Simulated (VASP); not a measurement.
# Au (C2/c) in VASP: a series of runs

Au is run at these levels: BLYP; tasks: single point.

Everything below comes from runs of VASP 6.6.1. Logs are shortened: lines on timing, memory, paths and dates and some standing lists are left out, and cuts for length are marked.

## (1) The cell of the first run

Symmetry: C2/c, No. 15, monoclinic system. The conventional cell has a = 2.711 Å, b = 7.342 Å, c = 3.723 Å, α = 90.00°, β = 90.11°, γ = 90.00°. Au (site symmetry 2) has 18 Au at 2.71 to 3.91 Å within 4.0 Å.

## (2) Single point, BLYP (18.53 Å³/atom)

File INCAR:

```
PREC = Accurate ; ENCUT = 520
EDIFF = 1E-7 ; ISMEAR = -1
SIGMA = 0.1 ; LREAL = False
LASPH = True ; NELM = 80
ALGO = Normal ; ISIF = 2
LWAVE = False ; LCHARG = False
GGA = B5 ; ALDAX = 1.0
AGGAX = 1.0 ; AGGAC = 1.0
ALDAC = 0.0 ; NBANDS = 18
```

File KPOINTS:

```
Automatic mesh
0
Gamma
  13 13 9
```

File POSCAR:

```
Au
1.0
   -2.4199726394      2.7713096066      1.3326438477
    2.7713096066     -2.4199726394      1.3326438477
    2.5872434883      2.5872434883     -0.6891695490
Au
2
Direct
    0.0114745961      0.9885254039      0.0000000000
    0.7385254039      0.2614745961      0.5000000000
```

Potentials or basis: VASP PAW PBE potentials, release 64 (Au).

Command:

```
$ cat potpaw_PBE.64/Au/POTCAR > POTCAR
$ mpirun -np 1 vasp_std > vasp.out
```

OUTCAR:

```text
PREC = Accurate
   ENCUT = 520
   EDIFF = 1E-7
   ISMEAR = -1
   LREAL = False
   LASPH = True
   NELM = 80
   ISIF = 2
   GGA = B5

 ion  position               nearest neighbor table
   1  0.011  0.989  0.000-   2 2.74   2 2.74   2 2.84   2 2.84   2 2.84   2 2.84
   2  0.739  0.261  0.500-   1 2.74   1 2.74   1 2.84   1 2.84   1 2.84   1 2.84

  LATTYP: Found a base centered monoclinic cell.
 ALAT       =     2.7112052354
 B/A-ratio  =     2.7078664730
 C/A-ratio  =     1.3732833223
 COS(beta)  =    -0.0018670120

  Lattice vectors:

 A1 = (  -2.4199726394,   2.7713096066,   1.3326438477)
 A2 = (   2.7713096066,  -2.4199726394,   1.3326438477)
 A3 = (   2.5872434883,   2.5872434883,  -0.6891695490)

Analysis of symmetry for initial positions (statically):
=====================================================================
 Subroutine PRICEL returns:
 Original cell was already a primitive cell.

 Routine SETGRP: Setting up the symmetry group for a
 base centered monoclinic supercell.

 Subroutine GETGRP returns: Found  4 space group operations
 (whereof  2 operations were pure point group operations)
 out of a pool of  4 trial point group operations.

The static configuration has the point symmetry C_2 .
 The point group associated with its full space group is C_2h.

Analysis of symmetry for dynamics (positions and initial velocities):
=====================================================================
 Subroutine PRICEL returns:
 Original cell was already a primitive cell.

 Routine SETGRP: Setting up the symmetry group for a
 base centered monoclinic supercell.

 Subroutine GETGRP returns: Found  4 space group operations
 (whereof  2 operations were pure point group operations)
 out of a pool of  4 trial point group operations.

The dynamic configuration has the point symmetry C_2 .
 The point group associated with its full space group is C_2h.

 Subroutine INISYM returns: Found  4 space group operations
 (whereof  2 operations are pure point group operations),
 and found     1 'primitive' translations

----------------------------------------------------------------------------------------

                                     Primitive cell

  volume of cell :      37.0547

  direct lattice vectors                    reciprocal lattice vectors
    -2.419972639  2.771309607  1.332643848    -0.048039804  0.144590832  0.362466707
     2.771309607 -2.419972639  1.332643848     0.144590832 -0.048039804  0.362466707
     2.587243488  2.587243488 -0.689169549     0.186700258  0.186700258 -0.049221480

  length of vectors
     3.913101601  3.913101601  3.723252933     0.393187545  0.393187545  0.268582812

  position of ions in fractional coordinates (direct lattice)
     0.011474596  0.988525404  1.000000000
     0.738525404  0.261474596  0.500000000

  ion indices of the primitive-cell ions
   primitive index   ion index
                 1           1
                 2           2

----------------------------------------------------------------------------------------

 KPOINTS: Automatic mesh

Automatic generation of k-mesh.
 Grid dimensions read from file:
 generate k-points for:   13   13    9

 Generating k-lattice:

  Cartesian coordinates                     Fractional coordinates (reciprocal lattice)
    -0.003695370  0.011122372  0.027882054     0.076923077  0.000000000 -0.000000000
     0.011122372 -0.003695370  0.027882054     0.000000000  0.076923077 -0.000000000
     0.020744473  0.020744473 -0.005469053    -0.000000000 -0.000000000  0.111111111

  Length of vectors
     0.030245196  0.030245196  0.029842535

  Shift w.r.t. Gamma in fractional coordinates (k-lattice)
     0.000000000  0.000000000  0.000000000

 Subroutine IBZKPT returns following result:
 ===========================================

 Found    413 irreducible k-points:

 Following reciprocal coordinates:
            Coordinates               Weight
  0.000000  0.000000  0.000000      1.000000
  0.076923  0.000000  0.000000      4.000000
  0.153846  0.000000  0.000000      4.000000
  0.230769  0.000000 -0.000000      4.000000
  0.307692  0.000000  0.000000      4.000000
  0.384615  0.000000 -0.000000      4.000000
[... 16 lines left out ...]
  0.384615  0.153846  0.000000      4.000000
  0.461538  0.153846  0.000000      4.000000
 [... further k-points ...]
   k-points           NKPTS =    413   k-points in BZ     NKDIM =    413   number of bands    NBANDS=     18
   number of dos      NEDOS =    301   number of ions     NIONS =      2
   total plane-waves  NPLWV =  25200
   dimension x,y,z NGX =    30 NGY =   30 NGZ =   28
   dimension x,y,z NGXF=    60 NGYF=   60 NGZF=   56
   ions per type =               2
   NGX,Y,Z   is equivalent  to a cutoff of  12.75, 12.75, 12.50 a.u.
   NGXF,Y,Z  is equivalent  to a cutoff of  25.49, 25.49, 25.00 a.u.
 SYSTEM =  unknown system
   PREC   = accura    normal or accurate (medium, high low for compatibility)
   ISTART =      0    job   : 0-new  1-cont  2-samecut
   ICHARG =      2    charge: 1-file 2-atom 10-const
   ISPIN  =      1    spin polarized calculation?
   LNONCOLLINEAR =      F non collinear calculations
   LSORBIT =      F    spin-orbit coupling
   LASPH  =      T    aspherical Exc in radial PAW
   ENCUT  =  520.0 eV  38.22 Ry    6.18 a.u.   7.28  7.28  6.92*2*pi/ulx,y,z
   NELM   =     80;   NELMIN=  2; NELMDL= -5     # of ELM steps
   EDIFF  = 0.1E-06   stopping-criterion for ELM
   LREAL  =      F    real-space projection
   EDIFFG = 0.1E-05   stopping-criterion for IOM
   NSW    =      0    number of steps for IOM
   IBRION =     -1    ionic relax: 0-MD 1-quasi-New 2-CG
   NFREE  =      0    steps in history (QN), initial steepest desc. (CG)
   ISIF   =      2    stress and relaxation
   ISYM   =      2    0-nonsym 1-usesym 2-fastsym
   POTIM  = 0.5000    time-step for ionic-motion
   TEBEG  =    0.0;   TEEND  =   0.0 temperature during run
   PSTRESS=    0.0 pullay stress
   NELECT =      22.0000    total number of electrons
   NUPDOWN=      -1.0000    fix difference up-down
   EMIN   =  10.00;   EMAX   =-10.00  energy-range for DOS
   EFERMI =   0.00;   METHOD = LEGACY
   ISMEAR =    -1;   SIGMA  =   0.10  broadening in eV -4-tet -1-fermi 0-gaus
   EFERMI_NEDOS =   21; number of points for ismear=-14 and -15
   IALGO  =     38    algorithm
   IMIX   =      4    mixing-type and parameters
     AMIX     =   0.40;   BMIX     =  1.00
     AMIX_MAG =   1.60;   BMIX_MAG =  1.00
  volume/ion in A,a.u.               =      18.53       125.03
  Fermi-wavevector in a.u.,A,eV,Ry     =   1.375945  2.600159 25.758890  1.893225
  Thomas-Fermi vector in A             =   2.501235
   LORBIT       =      0    0 simple, 1 ext, 2 COOP (PROOUT), +10 PAW based schemes
   GGA     = B5    functional components
   LHFCALC =     F    Hartree Fock is set to
   AEXX    =    0.0000 exact exchange contribution
   IVDW    =     0    specifies the selected vdW correction
   LEPSILON=     F    determine dielectric tensor
   LRPA    =     F    only Hartree local field effects (RPA)
 non-spin polarized calculation
  energy-cutoff  :      520.00
  volume of cell :       37.05
 maximum number of plane-waves:      1016
 NGX is ok and might be reduce to    30

 number of electron      22.0000006 magnetization

 Free energy of the ion-electron system (eV)
  ---------------------------------------------------
  ext. energy  EPLUGINS =         0.00000000
  ---------------------------------------------------
  free energy    TOTEN  =        -4.65113037 eV

  energy without entropy =       -4.63422936  energy(sigma->0) =       -4.64267986

 E-fermi :   8.6468     XC(G=0): -11.4932

 val. band max:        8.6458127448   @ k =  -0.1538   0.4615   0.4444
 cond. band min:       8.6545654043   @ k =   0.3077   0.3077  -0.0000
 fundamental gap:      0.0087526595
 Fermi energy:         8.6468242167

 k-point     1 :       0.0000    0.0000    0.0000
  band No.  band energies     occupation
      1      -0.2634      2.00000
      2       2.2790      2.00000
      3       2.4946      2.00000
      4       2.7491      2.00000
      5       3.2343      2.00000
      6       5.7482      2.00000
[... 10 lines left out ...]
     17      23.4531      0.00000
     18      26.7020      0.00000

 k-point     2 :       0.0769    0.0000    0.0000
  band No.  band energies     occupation
      1      -0.0804      2.00000
      2       2.3872      2.00000
      3       2.6278      2.00000
      4       2.7825      2.00000
      5       3.3633      2.00000
      6       5.5838      2.00000
[... 10 lines left out ...]
     17      23.5784      0.00000
     18      24.7197      0.00000

 k-point     3 :       0.1538    0.0000    0.0000
  band No.  band energies     occupation
      1       0.4381      2.00000
      2       2.5984      2.00000
      3       2.8679      2.00000
      4       3.0745      2.00000
      5       3.7625      2.00000
      6       5.1194      2.00000
[... 10 lines left out ...]
     17      23.9209      0.00000
     18      24.0975      0.00000

 k-point     4 :       0.2308    0.0000   -0.0000
  band No.  band energies     occupation
      1       1.1824      2.00000
      2       2.8268      2.00000
      3       2.9624      2.00000
      4       3.7013      2.00000
      5       4.2676      2.00000
      6       4.4911      2.00000
[... 375 lines left out ...]
      4       3.6968      2.00000
      5       4.1449      2.00000
      6       4.6145      2.00000
[... 10 lines left out ...]
     17      22.4540      0.00000
     18      24.3240      0.00000

 k-point    23 :       0.3846    0.1538    0.0000
  band No.  band energies     occupation
      1       2.4182      2.00000
      2       2.7824      2.00000
      3       2.8879      2.00000
      4       3.5418      2.00000
      5       4.5261      2.00000
      6       4.9273      2.00000
[... 10 lines left out ...]
     17      22.9657      0.00000
     18      23.7038      0.00000

 k-point    24 :       0.4615    0.1538    0.0000
  band No.  band energies     occupation
      1       2.4669      2.00000
      2       2.8335      2.00000
      3       2.9715      2.00000
      4       3.5102      2.00000
      5       4.6619      2.00000
      6       4.9941      2.00000
[... 10 lines left out ...]
     17      22.9762      0.00000
     18      23.1400      0.00000

 [... further k-points ...]
[... 5 lines left out ...]
  --------------------------------------------------------------------------------------
  -------------------------------------------------------------------------------------
  Total        3.8007876      3.8007876      4.5916199      0.0770226      0.1030635      0.1030633
  in kB      164.3388959    164.3388959    198.5329949      3.3303137      4.4562703      4.4562620
  external PRESSURE =     175.7369289 kB  Pullay stress =       0.0000000 kB

 VOLUME and BASIS-vectors are now :
 -----------------------------------------------------------------------------
  energy-cutoff  :      520.00
  volume of cell :       37.05
      direct lattice vectors                 reciprocal lattice vectors
    -2.419972639  2.771309607  1.332643848    -0.048039804  0.144590832  0.362466707
     2.771309607 -2.419972639  1.332643848     0.144590832 -0.048039804  0.362466707
     2.587243488  2.587243488 -0.689169549     0.186700258  0.186700258 -0.049221480

 POSITION                                       TOTAL-FORCE (eV/Angst)
 -----------------------------------------------------------------------------------
      2.71174     -2.36040      1.33264         0.047850     -0.047850      0.000000
      0.23104      2.70754      0.98806        -0.047850      0.047850     -0.000000
 -----------------------------------------------------------------------------------
    total drift:                                0.000000     -0.000000      0.000000

  FREE ENERGIE OF THE ION-ELECTRON SYSTEM (eV)
  ---------------------------------------------------
  free  energy   TOTEN  =        -4.6511303694 eV

  energy  without entropy=       -4.6342293596  energy(sigma->0) =       -4.64267986
```

It took 2 min on 1 thread of Intel Xeon 6975P-C (Granite Rapids), shared host; peak memory 0.34 GiB.

What came out:

```yaml
Free_energy: -4.6511 eV
Pressure: 17.6 GPa
Largest_force: 0.068 eV/Å
Band_gap_on_the_k_mesh: zero (bands 11 and 12 overlap by 4.69 eV)
```

Forces on the atoms (eV/Å):
```
Au   0.048 -0.048  0.000
Au  -0.048  0.048  0.000
```

Caveat: the cell stands under pressure; the PAW data sets were made with another functional, which shifts forces and pressure a little; spin-orbit coupling is left out, which moves the levels of the heavy elements.

## (3) Single point, BLYP (19.37 Å³/atom)

This run uses another cell than the first one, of 19.37 Å³/atom.

File INCAR:

```
AGGAC    = 1.0          
AGGAX    = 1.0          
ALDAC    = 0.0          
ALDAX    = 1.0          
ALGO     = Normal         # electronic algorithm
EDIFF    = 1E-7           # SCF threshold, eV
ENCUT    = 520            # plane-wave cutoff, eV
GGA      = B5             # functional
ISIF     = 2              # what is computed and relaxed
ISMEAR   = -1             # smearing method
LASPH    = True           # aspherical terms in the spheres
LCHARG   = True           # write CHGCAR
LELF     = True           # ELF
LREAL    = False          # projectors in reciprocal space
LVHAR    = True         
LWAVE    = False          # write WAVECAR
NBANDS   = 18             # bands
NELM     = 60             # most SCF steps
PREC     = Accurate       # precision mode
SIGMA    = 0.1            # smearing width, eV
```

File KPOINTS:

```
k-points
0
Gamma
  13 13 9
```

File POSCAR:

```
Au
1.0
   -2.4560969599      2.8126785355      1.3525369873
    2.8126785355     -2.4560969599      1.3525369873
    2.6258647566      2.6258647566     -0.6994571783
Au
2
Direct
    0.0114745961      0.9885254039      0.0000000000
    0.7385254039      0.2614745961      0.5000000000
```

Potentials or basis: VASP PAW PBE potentials, release 64 (Au).

Command:

```
$ cat potpaw_PBE.64/Au/POTCAR > POTCAR
$ mpirun -np 1 vasp_std > vasp.out
```

Run time: 2.1 min. Hardware: 1 thread of Intel Xeon 6975P-C (Granite Rapids), shared host; peak memory 0.35 GiB.

The run converged. Its results:

```
Free energy            : -4.7966 eV
Pressure               : 10.2 GPa
Largest force          : 0.039 eV/Å
Band gap on the k mesh : zero (bands 11 and 12 overlap by 4.62 eV)
```

Forces on the atoms (eV/Å):
```
Au   0.027 -0.027  0.000
Au  -0.027  0.027  0.000
```

Stress tensor (GPa, compression positive):
```
 9.56  0.20  0.27
 0.20  9.56  0.27
 0.27  0.27 11.62
```

Levels at points of the mesh, in eV from the Fermi level:
| k point | band 7 | band 8 | band 9 | band 10 | band 11 | band 12 | band 13 | band 14 | band 15 | band 16 |
| --- | --- | --- | --- | --- | --- | --- | --- | --- | --- | --- |
| (0.00, 0.00, 0.00) | -2.74 | -2.54 | -2.21 | -1.97 | -1.11 | 3.75 | 4.23 | 6.58 | 12.37 | 14.51 |

Caveat: the cell stands under pressure; the PAW data sets were made with another functional, which shifts forces and pressure a little; spin-orbit coupling is left out, which moves the levels of the heavy elements.

## (4) Single point, BLYP (20.21 Å³/atom)

This run uses another cell than the first one, of 20.21 Å³/atom.

File INCAR:

```
PREC = Accurate
ENCUT = 520
EDIFF = 1E-6
ISMEAR = -1
SIGMA = 0.1
LREAL = False
LASPH = True
NELM = 100
ALGO = Normal
ISIF = 2
LWAVE = False
LCHARG = False
GGA = B5
ALDAX = 1.0
AGGAX = 1.0
AGGAC = 1.0
ALDAC = 0.0
NBANDS = 18
```

File KPOINTS:

```
regular mesh
0
Gamma
  13 13 9
```

File POSCAR:

```
Au
1.0
   -2.4911888004      2.8528650869      1.3718615551
    2.8528650869     -2.4911888004      1.3718615551
    2.6633821791      2.6633821791     -0.7094507739
Au
2
Direct
    0.0114745961      0.9885254039      0.0000000000
    0.7385254039      0.2614745961      0.5000000000
```

Command:

```
$ cat potpaw_PBE.64/Au/POTCAR > POTCAR
$ mpirun -np 1 vasp_std > vasp.out
```

Run time: 2 min. Hardware: 1 thread of Intel Xeon 6975P-C (Granite Rapids), shared host; peak memory 0.36 GiB.

The run converged. Its results:

| Quantity | Value |
| --- | --- |
| Free energy | -4.8746 eV |
| Pressure | 4.7 GPa |
| Largest force | 0.015 eV/Å |
| Band gap on the k mesh | zero (bands 11 and 12 overlap by 4.55 eV) |

Forces on the atoms (eV/Å):
```
Au   0.011 -0.011  0.000
Au  -0.011  0.011  0.000
```

Stress tensor (GPa, compression positive):
```
4.33 0.10 0.14
0.10 4.33 0.14
0.14 0.14 5.33
```

Levels at points of the mesh, in eV from the Fermi level:
| k point | band 7 | band 8 | band 9 | band 10 | band 11 | band 12 | band 13 | band 14 | band 15 | band 16 |
| --- | --- | --- | --- | --- | --- | --- | --- | --- | --- | --- |
| (0.00, 0.00, 0.00) | -2.65 | -2.47 | -2.17 | -1.94 | -1.14 | 3.76 | 4.23 | 6.18 | 12.09 | 14.29 |

Caveat: the cell stands under pressure; the PAW data sets were made with another functional, which shifts forces and pressure a little; spin-orbit coupling is left out, which moves the levels of the heavy elements.

## (5) Single point, BLYP (21.05 Å³/atom)

This run uses another cell than the first one, of 21.05 Å³/atom.

File INCAR:

```
SYSTEM = Au
AGGAC = 1.0
AGGAX = 1.0
ALDAC = 0.0
ALDAX = 1.0
ALGO = Normal
EDIFF = 1E-7
ENCUT = 520
GGA = B5
ISIF = 2
ISMEAR = -1
LASPH = .True.
LCHARG = .False.
LREAL = .False.
LWAVE = .False.
NBANDS = 18
NELM = 80
PREC = Accurate
SIGMA = 0.1
```

File KPOINTS:

```
k-points
0
Gamma
  13 13 9
  0 0 0
```

File POSCAR:

```
Au
1.0
   -2.5253189155      2.8919502874      1.3906565147
    2.8919502874     -2.5253189155      1.3906565147
    2.6998714008      2.6998714008     -0.7191704855
Au
2
Direct
    0.0114745961      0.9885254039      0.0000000000
    0.7385254039      0.2614745961      0.5000000000
```

Command:

```
$ cat potpaw_PBE.64/Au/POTCAR > POTCAR
$ mpirun -np 1 vasp_std > vasp.out
```

Wall time 2.4 min (1 thread of Intel Xeon 6975P-C (Granite Rapids), shared host); peak memory 0.37 GiB.

Results (log left out):

```
Free energy            : -4.9012 eV
Pressure               : 0.4 GPa
Largest force          : 0.003 eV/Å
Band gap on the k mesh : zero (bands 11 and 12 overlap by 4.48 eV)
```

Forces on the atoms (eV/Å):
```
Au  -0.002  0.002  0.000
Au   0.002 -0.002  0.000
```

Stress tensor (GPa, compression positive):
```
0.37 0.02 0.03
0.02 0.37 0.03
0.03 0.03 0.54
```

Levels at points of the mesh, in eV from the Fermi level:
| k point | band 9 | band 10 | band 11 | band 12 | band 13 | band 14 |
| --- | --- | --- | --- | --- | --- | --- |
| (0.00, 0.00, 0.00) | -2.12 | -1.92 | -1.17 | 3.78 | 4.22 | 5.82 |

Caveat: the PAW data sets were made with another functional, which shifts forces and pressure a little; spin-orbit coupling is left out, which moves the levels of the heavy elements.

## (6) Summary

```tsv
cell	gap on the mesh (eV)	pressure (GPa)	largest force (eV/Å)
a = 3.913, b = 3.913, c = 3.723 Å, angles 90.0, 90.0, 139.5°, 2 atoms	none	17.6	0.07
a = 3.972, b = 3.972, c = 3.779 Å, angles 90.0, 90.0, 139.5°, 2 atoms	none	10.2	0.04
a = 4.028, b = 4.028, c = 3.833 Å, angles 90.0, 90.0, 139.5°, 2 atoms	none	4.7	0.02
a = 4.083, b = 4.083, c = 3.885 Å, angles 90.0, 90.0, 139.5°, 2 atoms	none	0.4	-
```

Alike in all rows: task single point; level BLYP; potentials or basis VASP PAW PBE potentials, release 64 (Au); no spin polarisation; k mesh 13 × 13 × 9; cutoff (eV) 520; smearing fermi-dirac 0.1 eV.

Caveats: the PAW data sets were made with another functional, which shifts forces and pressure a little; spin-orbit coupling is left out, which moves the levels of the heavy elements; the cell stands under pressure (at least some runs).

Absolute energies hang on the potentials; compare differences alone.
